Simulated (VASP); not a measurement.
# V (Fd-3m) in VASP: further runs

Runs on V. Level: PBE. Tasks: single point, relaxation of cell and atoms.

Program: VASP 6.6.1. These are calculated values, not measurements. Logs are shortened: lines on timing, memory, paths and dates and some standing lists are left out, and cuts for length are marked.

### Step 1. The cell of the first run

The structure is cubic, space group Fd-3m (No. 227). The conventional cell has a = 5.467 Å, b = 5.467 Å, c = 5.467 Å, α = 90.00°, β = 90.00°, γ = 90.00°. Within 3.1 Å of V (site symmetry -43m) lie 4 V at 2.37 Å.

### Step 2. Single point, PBE, collinear spin, ferromagnetic start

Contents of INCAR:

```
SYSTEM = V
  PREC = Accurate
  ENCUT = 520
  EDIFF = 1E-6
  ISMEAR = -1
  SIGMA = 0.08
  LREAL = .False.
  LASPH = .True.
  NELM = 150
  ALGO = Normal
  ISIF = 2
  LWAVE = .False.
  LCHARG = .True.
  ISPIN = 2
  MAGMOM = 1.5 1.5
  LORBIT = 11
  LMAXMIX = 4
  GGA = PE
  LELF = .True.
  LVHAR = .True.
  NBANDS = 24
```

Contents of KPOINTS:

```
Automatic mesh
0
Gamma
  10 10 10
  0 0 0
```

Contents of POSCAR:

```
V
1.0
    0.0000000000      2.7334772468      2.7334772468
    2.7334772468      0.0000000000      2.7334772468
    2.7334772468      2.7334772468      0.0000000000
V
2
Direct
    0.0000000000      0.0000000000      0.0000000000
    0.2500000000      0.2500000000      0.2500000000
```

Potentials or basis: VASP PAW PBE potentials, release 64 (V_sv).

Launch:

```
$ cat potpaw_PBE.64/V_sv/POTCAR > POTCAR
$ mpirun -np 1 vasp_std > vasp.out
```

OUTCAR:

```text
SYSTEM = V
   PREC = Accurate
   ENCUT = 520
   EDIFF = 1E-6
   ISMEAR = -1
   LREAL = .False.
   LASPH = .True.
   NELM = 150
   ISIF = 2
   ISPIN = 2
   LORBIT = 11
   GGA = PE

 ion  position               nearest neighbor table
   1  0.000  0.000  0.000-   2 2.37   2 2.37   2 2.37   2 2.37
   2  0.250  0.250  0.250-   1 2.37   1 2.37   1 2.37   1 2.37

  LATTYP: Found a face centered cubic cell.
 ALAT       =     5.4669544936

  Lattice vectors:

 A1 = (   0.0000000000,   2.7334772468,   2.7334772468)
 A2 = (   2.7334772468,   0.0000000000,   2.7334772468)
 A3 = (   2.7334772468,   2.7334772468,   0.0000000000)

Analysis of symmetry for initial positions (statically):
=====================================================================
 Subroutine PRICEL returns:
 Original cell was already a primitive cell.

 Routine SETGRP: Setting up the symmetry group for a
 face centered cubic supercell.

 Subroutine GETGRP returns: Found 48 space group operations
 (whereof 24 operations were pure point group operations)
 out of a pool of 48 trial point group operations.

The static configuration has the point symmetry T_d .
 The point group associated with its full space group is O_h .

Analysis of symmetry for dynamics (positions and initial velocities):
=====================================================================
 Subroutine PRICEL returns:
 Original cell was already a primitive cell.

 Routine SETGRP: Setting up the symmetry group for a
 face centered cubic supercell.

 Subroutine GETGRP returns: Found 48 space group operations
 (whereof 24 operations were pure point group operations)
 out of a pool of 48 trial point group operations.

The dynamic configuration has the point symmetry T_d .
 The point group associated with its full space group is O_h .

Analysis of structural, dynamic, and magnetic symmetry:
=====================================================================
 Subroutine PRICEL returns:
 Original cell was already a primitive cell.

 Routine SETGRP: Setting up the symmetry group for a
 face centered cubic supercell.

 Subroutine GETGRP returns: Found 48 space group operations
 (whereof 24 operations were pure point group operations)
 out of a pool of 48 trial point group operations.

The overall configuration has the point symmetry T_d .
 The point group associated with its full space group is O_h .

 Subroutine INISYM returns: Found 48 space group operations
 (whereof 24 operations are pure point group operations),
 and found     1 'primitive' translations

----------------------------------------------------------------------------------------

                                     Primitive cell

  volume of cell :      40.8485

  direct lattice vectors                    reciprocal lattice vectors
     0.000000000  2.733477247  2.733477247    -0.182917198  0.182917198  0.182917198
     2.733477247  0.000000000  2.733477247     0.182917198 -0.182917198  0.182917198
     2.733477247  2.733477247  0.000000000     0.182917198  0.182917198 -0.182917198

  length of vectors
     3.865720595  3.865720595  3.865720595     0.316821881  0.316821881  0.316821881

  position of ions in fractional coordinates (direct lattice)
     0.000000000  0.000000000  0.000000000
     0.250000000  0.250000000  0.250000000

  ion indices of the primitive-cell ions
   primitive index   ion index
                 1           1
                 2           2

----------------------------------------------------------------------------------------

 KPOINTS: Automatic mesh

Automatic generation of k-mesh.
 Grid dimensions read from file:
 generate k-points for:   10   10   10

 Generating k-lattice:

  Cartesian coordinates                     Fractional coordinates (reciprocal lattice)
    -0.018291720  0.018291720  0.018291720     0.100000000  0.000000000  0.000000000
     0.018291720 -0.018291720  0.018291720     0.000000000  0.100000000  0.000000000
     0.018291720  0.018291720 -0.018291720     0.000000000  0.000000000  0.100000000

  Length of vectors
     0.031682188  0.031682188  0.031682188

  Shift w.r.t. Gamma in fractional coordinates (k-lattice)
     0.000000000  0.000000000  0.000000000

 Subroutine IBZKPT returns following result:
 ===========================================

 Found     47 irreducible k-points:

 Following reciprocal coordinates:
            Coordinates               Weight
  0.000000  0.000000  0.000000      1.000000
  0.100000  0.000000  0.000000      8.000000
  0.200000  0.000000  0.000000      8.000000
  0.300000  0.000000  0.000000      8.000000
  0.400000  0.000000  0.000000      8.000000
  0.500000  0.000000  0.000000      4.000000
[... 16 lines left out ...]
  0.300000  0.300000  0.000000      6.000000
  0.400000  0.300000  0.000000     24.000000
 [... further k-points ...]
   k-points           NKPTS =     47   k-points in BZ     NKDIM =     47   number of bands    NBANDS=     24
   number of dos      NEDOS =    301   number of ions     NIONS =      2
   total plane-waves  NPLWV =  27000
   dimension x,y,z NGX =    30 NGY =   30 NGZ =   30
   dimension x,y,z NGXF=    60 NGYF=   60 NGZF=   60
   ions per type =               2
   NGX,Y,Z   is equivalent  to a cutoff of  12.90, 12.90, 12.90 a.u.
   NGXF,Y,Z  is equivalent  to a cutoff of  25.80, 25.80, 25.80 a.u.
 SYSTEM =  V
   PREC   = accura    normal or accurate (medium, high low for compatibility)
   ISTART =      0    job   : 0-new  1-cont  2-samecut
   ICHARG =      2    charge: 1-file 2-atom 10-const
   ISPIN  =      2    spin polarized calculation?
   LNONCOLLINEAR =      F non collinear calculations
   LSORBIT =      F    spin-orbit coupling
   LASPH  =      T    aspherical Exc in radial PAW
   ENCUT  =  520.0 eV  38.22 Ry    6.18 a.u.   7.19  7.19  7.19*2*pi/ulx,y,z
   NELM   =    150;   NELMIN=  2; NELMDL= -5     # of ELM steps
   EDIFF  = 0.1E-05   stopping-criterion for ELM
   LREAL  =      F    real-space projection
   EDIFFG = 0.1E-04   stopping-criterion for IOM
   NSW    =      0    number of steps for IOM
   IBRION =     -1    ionic relax: 0-MD 1-quasi-New 2-CG
   NFREE  =      0    steps in history (QN), initial steepest desc. (CG)
   ISIF   =      2    stress and relaxation
   ISYM   =      2    0-nonsym 1-usesym 2-fastsym
   POTIM  = 0.5000    time-step for ionic-motion
   TEBEG  =    0.0;   TEEND  =   0.0 temperature during run
   PSTRESS=    0.0 pullay stress
   NELECT =      26.0000    total number of electrons
   NUPDOWN=      -1.0000    fix difference up-down
   EMIN   =  10.00;   EMAX   =-10.00  energy-range for DOS
   EFERMI =   0.00;   METHOD = LEGACY
   ISMEAR =    -1;   SIGMA  =   0.08  broadening in eV -4-tet -1-fermi 0-gaus
   EFERMI_NEDOS =   21; number of points for ismear=-14 and -15
   IALGO  =     38    algorithm
   IMIX   =      4    mixing-type and parameters
     AMIX     =   0.40;   BMIX     =  1.00
     AMIX_MAG =   1.60;   BMIX_MAG =  1.00
  volume/ion in A,a.u.               =      20.42       137.83
  Fermi-wavevector in a.u.,A,eV,Ry     =   1.408231  2.661170 26.981901  1.983114
  Thomas-Fermi vector in A             =   2.530409
   LORBIT       =     11    0 simple, 1 ext, 2 COOP (PROOUT), +10 PAW based schemes
   GGA     = PE    functional components
   LHFCALC =     F    Hartree Fock is set to
   AEXX    =    0.0000 exact exchange contribution
   IVDW    =     0    specifies the selected vdW correction
   LEPSILON=     F    determine dielectric tensor
   LRPA    =     F    only Hartree local field effects (RPA)
 spin polarized calculation
  energy-cutoff  :      520.00
  volume of cell :       40.85
 maximum number of plane-waves:      1113
 NGX is ok and might be reduce to    30
   NGX = 15   NGY = 15   NGZ = 15

 number of electron      25.9999990 magnetization       3.7475145

 Free energy of the ion-electron system (eV)
  ---------------------------------------------------
  ext. energy  EPLUGINS =         0.00000000
  ---------------------------------------------------
  free energy    TOTEN  =       -13.42659020 eV

  energy without entropy =      -13.36379296  energy(sigma->0) =      -13.39519158

 E-fermi :   5.4225     XC(G=0): -10.4504

 val. band max:        5.4155399674   @ k =  -0.3000   0.5000   0.2000
 cond. band min:       5.4277446681   @ k =   0.4000   0.2000   0.0000
 fundamental gap:      0.0122047007
 Fermi energy:         5.4224556254

 spin component 1

 k-point     1 :       0.0000    0.0000    0.0000
  band No.  band energies     occupation
      1     -59.2350      1.00000
      2     -58.7809      1.00000
      3     -33.2565      1.00000
      4     -33.2565      1.00000
      5     -33.2565      1.00000
      6     -32.5806      1.00000
[... 16 lines left out ...]
     23      17.6947      0.00000
     24      17.6947      0.00000
[... 598 lines left out ...]
      2     -58.9086      1.00000
      3     -33.3897      1.00000
      4     -33.3832      1.00000
      5     -33.0809      1.00000
      6     -32.7686      1.00000
[... 16 lines left out ...]
     23      15.3026      0.00000
     24      16.3093      0.00000

 [... further k-points ...]

 spin component 2

 k-point     1 :       0.0000    0.0000    0.0000
  band No.  band energies     occupation
      1     -57.7422      1.00000
      2     -57.3005      1.00000
      3     -31.7601      1.00000
      4     -31.7601      1.00000
      5     -31.7601      1.00000
      6     -31.1151      1.00000
[... 16 lines left out ...]
     23      18.0179      0.00000
     24      18.6963      0.00000
[... 598 lines left out ...]
      2     -57.4246      1.00000
      3     -31.8956      1.00000
      4     -31.8889      1.00000
      5     -31.5939      1.00000
      6     -31.2954      1.00000
[... 16 lines left out ...]
     23      15.9675      0.00000
     24      17.1311      0.00000

 [... further k-points ...]

------------------------ aborting loop because EDIFF is reached ----------------------------------------

  FORCE on cell =-STRESS in cart. coord.  units (eV):
  Direction    XX          YY          ZZ          XY          YZ          ZX
  --------------------------------------------------------------------------------------
  -------------------------------------------------------------------------------------
  Total        0.0670156      0.0670156      0.0670156      0.0000000      0.0000000      0.0000000
  in kB        2.6285119      2.6285119      2.6285119      0.0000000      0.0000000      0.0000000
  external PRESSURE =       2.6285119 kB  Pullay stress =       0.0000000 kB

 VOLUME and BASIS-vectors are now :
 -----------------------------------------------------------------------------
  energy-cutoff  :      520.00
  volume of cell :       40.85
      direct lattice vectors                 reciprocal lattice vectors
     0.000000000  2.733477247  2.733477247    -0.182917198  0.182917198  0.182917198
     2.733477247  0.000000000  2.733477247     0.182917198 -0.182917198  0.182917198
     2.733477247  2.733477247  0.000000000     0.182917198  0.182917198 -0.182917198

 POSITION                                       TOTAL-FORCE (eV/Angst)
 -----------------------------------------------------------------------------------
      0.00000      0.00000      0.00000         0.000000      0.000000      0.000000
      1.36674      1.36674      1.36674        -0.000000     -0.000000     -0.000000
 -----------------------------------------------------------------------------------
    total drift:                                0.000000     -0.000000      0.000000

  FREE ENERGIE OF THE ION-ELECTRON SYSTEM (eV)
  ---------------------------------------------------
  free  energy   TOTEN  =       -13.4265902010 eV

  energy  without entropy=      -13.3637929599  energy(sigma->0) =      -13.39519158

 total charge

# of ion       s       p       d       tot
------------------------------------------
    1        2.345   6.101   3.213  11.660
    2        2.345   6.101   3.213  11.660
--------------------------------------------------
tot          4.691  12.202   6.427  23.320

 magnetization (x)

# of ion       s       p       d       tot
------------------------------------------
    1        0.090   0.082   1.528   1.700
    2        0.090   0.082   1.528   1.700
--------------------------------------------------
tot          0.180   0.165   3.055   3.400
```

Run time: 49 s. Hardware: 1 thread of Intel Xeon 6975P-C (Granite Rapids), shared host; peak memory 0.22 GiB.

Results:

- Free energy: -13.4266 eV
- Pressure: 0.3 GPa
- Net moment: 3.75 μB per cell
- Site moments: V +1.70 μB
- Valence electrons inside the program's atomic spheres: V 11.66

(Part 1 of 2 ends here.)
